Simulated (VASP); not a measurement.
Set up this calculation in VASP 6.6.1, as the native input.

```yaml
Task: single point
Functional: PBE
Potentials_or_basis: VASP PAW PBE potentials, release 64 (Zn, Se, S)
Cutoff: 520 eV
k_mesh: 6 × 6 × 2
Occupations: gaussian, width 0.1 eV
Spin: no spin polarisation
Dipole_correction: no
Further_INCAR_settings: ALGO = Normal; EDIFF = 1e-07; NBANDS = 36
```

The structure of Zn3Se2S lies in POSCAR:

```
Zn3Se2S
1.0
    3.9859881000      0.0000000000      0.0000000000
   -1.9929941000      3.4519670000      0.0000000000
    0.0000000000      0.0000000000      9.7655902000
Zn Se S
3 2 1
Direct
    0.0000000000      0.0000000000      0.9904880000
    0.6666667000      0.3333333000      0.3330910000
    0.3333333000      0.6666667000      0.6760390000
    0.6666667000      0.3333333000      0.0796640000
    0.3333333000      0.6666667000      0.4216970000
    0.0000000000      0.0000000000      0.7490200000
```

The input as run:

INCAR

```
SYSTEM = Zn3Se2S
PREC     = Accurate       ! precision mode
ENCUT    = 520            ! plane-wave cutoff, eV
EDIFF    = 1E-7           ! SCF threshold, eV
ISMEAR   = 0              ! smearing method
SIGMA    = 0.1            ! smearing width, eV
LREAL    = .False.        ! projectors in reciprocal space
LASPH    = .True.         ! aspherical terms in the spheres
NELM     = 100            ! most SCF steps
ALGO     = Normal         ! electronic algorithm
ISIF     = 2              ! what is computed and relaxed
LWAVE    = .False.        ! write WAVECAR
LCHARG   = .False.        ! write CHGCAR
GGA      = PE             ! functional
NBANDS   = 36             ! bands
```

KPOINTS

```
regular mesh
0
Gamma
  6 6 2
  0 0 0
```

Potentials or basis: VASP PAW PBE potentials, release 64 (Zn, Se, S).

Launch:

```sh
$ cat potpaw_PBE.64/Zn/POTCAR potpaw_PBE.64/Se/POTCAR potpaw_PBE.64/S/POTCAR > POTCAR
$ mpirun -np 1 vasp_std > vasp.out
```

It gave:

```yaml
Pressure: 0.2 GPa
Largest_force: 0.013 eV/Å
Band_gap_on_the_k_mesh: 1.26 eV
```

Run time: 3 min on 1 thread of Intel Xeon 8259CL (shared host), peak memory 0.28 GiB.
